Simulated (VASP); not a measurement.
# Mo (Im-3m) in VASP: further runs

The runs below take Mo through single point, relaxation of cell and atoms, with PBEsol.

Program: VASP 6.6.1. These are calculated values, not measurements. Logs are shortened: lines on timing, memory, paths and dates and some standing lists are left out, and cuts for length are marked.

## 1. The cell of the first run

The structure is cubic, space group Im-3m (No. 229). Conventional cell: a = 2.697 Å, b = 2.697 Å, c = 2.697 Å, α = 90.00°, β = 90.00°, γ = 90.00°. Within 3.1 Å of Mo (site symmetry m-3m) lie 14 Mo at 2.34 to 2.70 Å.

## 2. Single point, PBEsol (9.81 Å³/atom)

The input, INCAR:

```
SYSTEM = Mo
PREC     = Accurate       ! precision mode
ENCUT    = 500            ! plane-wave cutoff, eV
EDIFF    = 1E-6           ! SCF threshold, eV
ISMEAR   = -1             ! smearing method
SIGMA    = 0.08           ! smearing width, eV
LREAL    = .FALSE.        ! projectors in reciprocal space
LASPH    = .TRUE.         ! aspherical terms in the spheres
NELM     = 120            ! most SCF steps
ALGO     = Normal         ! electronic algorithm
ISIF     = 2              ! what is computed and relaxed
LWAVE    = .FALSE.        ! write WAVECAR
LCHARG   = .FALSE.        ! write CHGCAR
GGA      = PS             ! functional
NBANDS   = 13             ! bands
GGA_COMPAT= .FALSE.
```

The input, KPOINTS:

```
regular mesh
0
G
  17 17 17
  0 0 0
```

The input, POSCAR:

```
Mo
1.0
   -1.3487333266      1.3487333266      1.3487333266
    1.3487333266     -1.3487333266      1.3487333266
    1.3487333266      1.3487333266     -1.3487333266
Mo
1
Direct
    0.0000000000      0.0000000000      0.0000000000
```

Potentials or basis: VASP PAW PBE potentials, release 64 (Mo_sv).

Launch:

```
> cat potpaw_PBE.64/Mo_sv/POTCAR > POTCAR
> mpirun -np 1 vasp_std > vasp.out
```

OUTCAR:

```text
SYSTEM = Mo
   PREC = Accurate
   ENCUT = 500
   EDIFF = 1E-6
   ISMEAR = -1
   LREAL = .FALSE.
   LASPH = .TRUE.
   NELM = 120
   ISIF = 2
   GGA = PS

 ion  position               nearest neighbor table
   1  0.000  0.000  0.000-

  LATTYP: Found a body centered cubic cell.
 ALAT       =     2.6974666532

  Lattice vectors:

 A1 = (  -1.3487333266,   1.3487333266,   1.3487333266)
 A2 = (   1.3487333266,  -1.3487333266,   1.3487333266)
 A3 = (   1.3487333266,   1.3487333266,  -1.3487333266)

Analysis of symmetry for initial positions (statically):
=====================================================================
 Subroutine PRICEL returns:
 Original cell was already a primitive cell.

 Routine SETGRP: Setting up the symmetry group for a
 body centered cubic supercell.

 Subroutine GETGRP returns: Found 48 space group operations
 (whereof 48 operations were pure point group operations)
 out of a pool of 48 trial point group operations.

The static configuration has the point symmetry O_h .

Analysis of symmetry for dynamics (positions and initial velocities):
=====================================================================
 Subroutine PRICEL returns:
 Original cell was already a primitive cell.

 Routine SETGRP: Setting up the symmetry group for a
 body centered cubic supercell.

 Subroutine GETGRP returns: Found 48 space group operations
 (whereof 48 operations were pure point group operations)
 out of a pool of 48 trial point group operations.

The dynamic configuration has the point symmetry O_h .

 Subroutine INISYM returns: Found 48 space group operations
 (whereof 48 operations are pure point group operations),
 and found     1 'primitive' translations

----------------------------------------------------------------------------------------

                                     Primitive cell

  volume of cell :       9.8138

  direct lattice vectors                    reciprocal lattice vectors
    -1.348733327  1.348733327  1.348733327     0.000000000  0.370718207  0.370718207
     1.348733327 -1.348733327  1.348733327     0.370718207  0.000000000  0.370718207
     1.348733327  1.348733327 -1.348733327     0.370718207  0.370718207  0.000000000

  length of vectors
     2.336074648  2.336074648  2.336074648     0.524274716  0.524274716  0.524274716

  position of ions in fractional coordinates (direct lattice)
     0.000000000  0.000000000  0.000000000

  ion indices of the primitive-cell ions
   primitive index   ion index
                 1           1

----------------------------------------------------------------------------------------

 KPOINTS: regular mesh

Automatic generation of k-mesh.
 Grid dimensions read from file:
 generate k-points for:   17   17   17

 Generating k-lattice:

  Cartesian coordinates                     Fractional coordinates (reciprocal lattice)
     0.000000000  0.021806953  0.021806953     0.058823529  0.000000000  0.000000000
     0.021806953  0.000000000  0.021806953     0.000000000  0.058823529  0.000000000
     0.021806953  0.021806953  0.000000000     0.000000000  0.000000000  0.058823529

  Length of vectors
     0.030839689  0.030839689  0.030839689

  Shift w.r.t. Gamma in fractional coordinates (k-lattice)
     0.000000000  0.000000000  0.000000000

 Subroutine IBZKPT returns following result:
 ===========================================

 Found    165 irreducible k-points:

 Following reciprocal coordinates:
            Coordinates               Weight
  0.000000  0.000000  0.000000      1.000000
  0.058824  0.000000  0.000000     12.000000
  0.117647  0.000000  0.000000     12.000000
  0.176471  0.000000  0.000000     12.000000
  0.235294  0.000000  0.000000     12.000000
  0.294118  0.000000  0.000000     12.000000
[... 16 lines left out ...]
  0.411765  0.117647 -0.000000     48.000000
  0.176471  0.176471  0.000000     24.000000
 [... further k-points ...]
   k-points           NKPTS =    165   k-points in BZ     NKDIM =    165   number of bands    NBANDS=     13
   number of dos      NEDOS =    301   number of ions     NIONS =      1
   total plane-waves  NPLWV =   5832
   dimension x,y,z NGX =    18 NGY =   18 NGZ =   18
   dimension x,y,z NGXF=    36 NGYF=   36 NGZF=   36
   ions per type =               1
   NGX,Y,Z   is equivalent  to a cutoff of  12.81, 12.81, 12.81 a.u.
   NGXF,Y,Z  is equivalent  to a cutoff of  25.62, 25.62, 25.62 a.u.
 SYSTEM =  Mo
   PREC   = accura    normal or accurate (medium, high low for compatibility)
   ISTART =      0    job   : 0-new  1-cont  2-samecut
   ICHARG =      2    charge: 1-file 2-atom 10-const
   ISPIN  =      1    spin polarized calculation?
   LNONCOLLINEAR =      F non collinear calculations
   LSORBIT =      F    spin-orbit coupling
   LASPH  =      T    aspherical Exc in radial PAW
   ENCUT  =  500.0 eV  36.75 Ry    6.06 a.u.   4.26  4.26  4.26*2*pi/ulx,y,z
   NELM   =    120;   NELMIN=  2; NELMDL= -5     # of ELM steps
   EDIFF  = 0.1E-05   stopping-criterion for ELM
   LREAL  =      F    real-space projection
   EDIFFG = 0.1E-04   stopping-criterion for IOM
   NSW    =      0    number of steps for IOM
   IBRION =     -1    ionic relax: 0-MD 1-quasi-New 2-CG
   NFREE  =      0    steps in history (QN), initial steepest desc. (CG)
   ISIF   =      2    stress and relaxation
   ISYM   =      2    0-nonsym 1-usesym 2-fastsym
   POTIM  = 0.5000    time-step for ionic-motion
   TEBEG  =    0.0;   TEEND  =   0.0 temperature during run
   PSTRESS=    0.0 pullay stress
   NELECT =      14.0000    total number of electrons
   NUPDOWN=      -1.0000    fix difference up-down
   EMIN   =  10.00;   EMAX   =-10.00  energy-range for DOS
   EFERMI =   0.00;   METHOD = LEGACY
   ISMEAR =    -1;   SIGMA  =   0.08  broadening in eV -4-tet -1-fermi 0-gaus
   EFERMI_NEDOS =   21; number of points for ismear=-14 and -15
   IALGO  =     38    algorithm
   IMIX   =      4    mixing-type and parameters
     AMIX     =   0.40;   BMIX     =  1.00
     AMIX_MAG =   1.60;   BMIX_MAG =  1.00
  volume/ion in A,a.u.               =       9.81        66.23
  Fermi-wavevector in a.u.,A,eV,Ry     =   1.842913  3.482600 46.209836  3.396327
  Thomas-Fermi vector in A             =   2.894718
   LORBIT       =      0    0 simple, 1 ext, 2 COOP (PROOUT), +10 PAW based schemes
   GGA     = PS    functional components
   LHFCALC =     F    Hartree Fock is set to
   AEXX    =    0.0000 exact exchange contribution
   IVDW    =     0    specifies the selected vdW correction
   LEPSILON=     F    determine dielectric tensor
   LRPA    =     F    only Hartree local field effects (RPA)
 non-spin polarized calculation
  energy-cutoff  :      500.00
  volume of cell :        9.81
 maximum number of plane-waves:       256
 NGX is ok and might be reduce to    18

 number of electron      14.0000002 magnetization

 Free energy of the ion-electron system (eV)
  ---------------------------------------------------
  ext. energy  EPLUGINS =         0.00000000
  ---------------------------------------------------
  free energy    TOTEN  =        -8.10737128 eV

  energy without entropy =       -8.09090474  energy(sigma->0) =       -8.09913801

 E-fermi :  21.7733     XC(G=0): -16.3527

 val. band max:       21.7554069290   @ k =   0.2941   0.1176   0.1176
 cond. band min:      21.7828615351   @ k =  -0.4118   0.4118   0.1765
 fundamental gap:      0.0274546061
 Fermi energy:        21.7733052596

 k-point     1 :       0.0000    0.0000    0.0000
  band No.  band energies     occupation
      1     -40.8038      2.00000
      2     -11.6574      2.00000
      3     -11.6574      2.00000
      4     -11.6574      2.00000
      5      13.8804      2.00000
      6      18.7876      2.00000
      7      18.7876      2.00000
      8      18.7876      2.00000
      9      23.9007      0.00000
     10      23.9007      0.00000
     11      36.4033      0.00000
     12      36.4033      0.00000
     13      36.4033      0.00000

 k-point     2 :       0.0588    0.0000    0.0000
  band No.  band energies     occupation
      1     -40.7589      2.00000
      2     -11.8647      2.00000
      3     -11.7178      2.00000
      4     -11.6616      2.00000
      5      14.1530      2.00000
      6      18.6076      2.00000
      7      18.7621      2.00000
      8      19.0579      2.00000
      9      23.5698      0.00000
     10      23.8850      0.00000
     11      36.6669      0.00000
     12      36.8472      0.00000
     13      37.2040      0.00000

 k-point     3 :       0.1176    0.0000    0.0000
  band No.  band energies     occupation
      1     -40.6284      2.00000
      2     -12.4421      2.00000
      3     -11.8879      2.00000
      4     -11.6738      2.00000
      5      14.8296      2.00000
      6      18.1252      2.00000
      7      18.6995      2.00000
      8      19.8532      2.00000
      9      22.9694      0.00000
     10      23.8654      0.00000
     11      37.3630      0.00000
     12      38.1200      0.00000
     13      39.2233      0.00000

 k-point     4 :       0.1765    0.0000    0.0000
  band No.  band energies     occupation
      1     -40.4254      2.00000
      2     -13.2775      2.00000
      3     -12.1378      2.00000
      4     -11.6924      2.00000
      5      15.3605      2.00000
      6      17.4707      2.00000
      7      18.9105      2.00000
      8      21.1292      1.99936
      9      22.7038      0.00002
     10      23.9038      0.00000
     11      38.1609      0.00000
     12      40.0889      0.00000
     13      41.6706      0.00000

 k-point     5 :       0.2353    0.0000    0.0000
  band No.  band energies     occupation
      1     -40.1716      2.00000
      2     -14.2336      2.00000
      3     -12.4275      2.00000
      4     -11.7154      2.00000
      5      15.0903      2.00000
      6      16.7742      2.00000
      7      19.9744      2.00000
      8      22.8163      0.00000
      9      22.9637      0.00000
     10      24.0586      0.00000
     11      38.3990      0.00000
     12      42.6181      0.00000
     13      43.4176      0.00000
[... 257 lines left out ...]
 k-point    22 :       0.3529    0.1176    0.0000
  band No.  band energies     occupation
      1     -39.3816      2.00000
      2     -16.4539      2.00000
      3     -13.4234      2.00000
      4     -12.0379      2.00000
      5      13.7725      2.00000
      6      15.6341      2.00000
      7      22.2427      0.00565
      8      24.1743      0.00000
      9      26.4502      0.00000
     10      30.9354      0.00000
     11      36.3080      0.00000
     12      42.0101      0.00000
     13      46.3884      0.00000

 k-point    23 :       0.4118    0.1176   -0.0000
  band No.  band energies     occupation
      1     -39.2779      2.00000
      2     -16.7274      2.00000
      3     -13.5477      2.00000
      4     -12.0511      2.00000
      5      13.4959      2.00000
      6      15.4858      2.00000
      7      22.9735      0.00000
      8      24.1406      0.00000
      9      27.2085      0.00000
     10      32.1852      0.00000
     11      35.7024      0.00000
     12      41.4718      0.00000
     13      45.7584      0.00000

 k-point    24 :       0.1765    0.1765    0.0000
  band No.  band energies     occupation
      1     -39.8366      2.00000
      2     -15.0934      2.00000
      3     -12.8681      2.00000
      4     -12.0565      2.00000
      5      15.4734      2.00000
      6      16.7291      2.00000
      7      19.0046      2.00000
      8      22.2930      0.00302
      9      25.3841      0.00000
     10      26.8507      0.00000
     11      39.9457      0.00000
     12      40.7778      0.00000
     13      45.0469      0.00000

 [... further k-points ...]

------------------------ aborting loop because EDIFF is reached ----------------------------------------

  FORCE on cell =-STRESS in cart. coord.  units (eV):
  Direction    XX          YY          ZZ          XY          YZ          ZX
  --------------------------------------------------------------------------------------
  -------------------------------------------------------------------------------------
  Total       18.7900880     18.7900880     18.7900880     -0.0000000      0.0000000      0.0000000
  in kB     3067.6170200   3067.6170200   3067.6170200     -0.0000000      0.0000000      0.0000000
  external PRESSURE =    3067.6170200 kB  Pullay stress =       0.0000000 kB

 VOLUME and BASIS-vectors are now :
 -----------------------------------------------------------------------------
  energy-cutoff  :      500.00
  volume of cell :        9.81
      direct lattice vectors                 reciprocal lattice vectors
    -1.348733327  1.348733327  1.348733327     0.000000000  0.370718207  0.370718207
     1.348733327 -1.348733327  1.348733327     0.370718207  0.000000000  0.370718207
     1.348733327  1.348733327 -1.348733327     0.370718207  0.370718207  0.000000000

 POSITION                                       TOTAL-FORCE (eV/Angst)
 -----------------------------------------------------------------------------------
      0.00000      0.00000      0.00000        -0.000000     -0.000000      0.000000
 -----------------------------------------------------------------------------------
    total drift:                                0.000000      0.000000      0.000000

  FREE ENERGIE OF THE ION-ELECTRON SYSTEM (eV)
  ---------------------------------------------------
  free  energy   TOTEN  =        -8.1073712806 eV

  energy  without entropy=       -8.0909047449  energy(sigma->0) =       -8.09913801
```

Run time: 40 s. Hardware: 1 thread of Intel Xeon 8481C, shared host; peak memory 0.13 GiB.

What came out:

```
Free energy            : -8.1074 eV
Pressure               : 306.8 GPa
Band gap on the k mesh : zero (bands 7 and 8 overlap by 9.63 eV)
```

Caveat: the cell stands under pressure; the PAW data sets were made with another functional, which shifts forces and pressure a little.

## 3. Relaxation of cell and atoms, PBEsol

This run uses another cell than the first one, of 15.58 Å³/atom.

The input, INCAR:

```
ALGO = Normal
EDIFF = 1E-7
EDIFFG = -0.005
ENCUT = 500
GGA = PS
GGA_COMPAT = F
IBRION = 2
ISIF = 3
ISMEAR = -1
LASPH = T
LCHARG = F
LREAL = F
LWAVE = F
NELM = 120
NELMIN = 4
NSW = 60
PREC = Accurate
SIGMA = 0.08
```

The input, KPOINTS:

```
k-points
0
Gamma
  17 17 17
```

The input, POSCAR:

```
Mo
1.0
   -1.5733879534      1.5733879534      1.5733879534
    1.5733879534     -1.5733879534      1.5733879534
    1.5733879534      1.5733879534     -1.5733879534
Mo
1
Direct
    0.0000000000      0.0000000000      0.0000000000
```

Potentials or basis: VASP PAW PBE potentials, release 64 (Mo_sv).

Launch:

```
> cat potpaw_PBE.64/Mo_sv/POTCAR > POTCAR
> mpirun -np 1 vasp_std > vasp.out
```

It took 37 s on 1 thread of Intel Xeon 8481C, shared host; peak memory 0.15 GiB.

It converged, with:

```yaml
Free_energy: -11.7857 eV
Relaxed_volume: 15.36 Å³/atom
Relaxed_cell: a = 2.713 Å, b = 2.713 Å, c = 2.713 Å, α = 109.47°, β = 109.47°, γ = 109.47°
Space_group_after_relaxing_to_0.1_Å: Im-3m (No. 229)
Energy_gained_by_relaxing: 2.6 meV/atom
Ionic_steps: 4
Pressure_after_relaxing: 0.0 GPa
Band_gap_on_the_k_mesh: zero (bands 7 and 8 overlap by 5.27 eV)
```

The path:
```tsv
step	energy change (eV)	largest force (eV/Å)	pressure (GPa)	volume (Å³)
1	0.0000	0.0000	-3.76	15.58
2	0.0190	0.0000	12.02	14.77
3	-0.0026	0.0000	-0.06	15.37
4	-0.0026	0.0000	0.02	15.36
```

Final structure:
```
CELL_PARAMETERS angstrom
-1.56611 1.56611 1.56611
1.56611 -1.56611 1.56611
1.56611 1.56611 -1.56611
ATOMIC_POSITIONS crystal
Mo 0.00000 0.00000 0.00000
```

Levels at points of the mesh, in eV from the Fermi level:
```tsv
k point	band 3	band 4	band 5	band 6	band 7	band 8	band 9	band 10	band 11
(0.00, 0.00, 0.00)	-34.47	-34.47	-7.37	-1.43	-1.43	-1.43	1.65	1.65	14.81
```

Caveat: the PAW data sets were made with another functional, which shifts forces and pressure a little.

The gap in the log of VASP goes by the Fermi energy; the results here count the filled bands.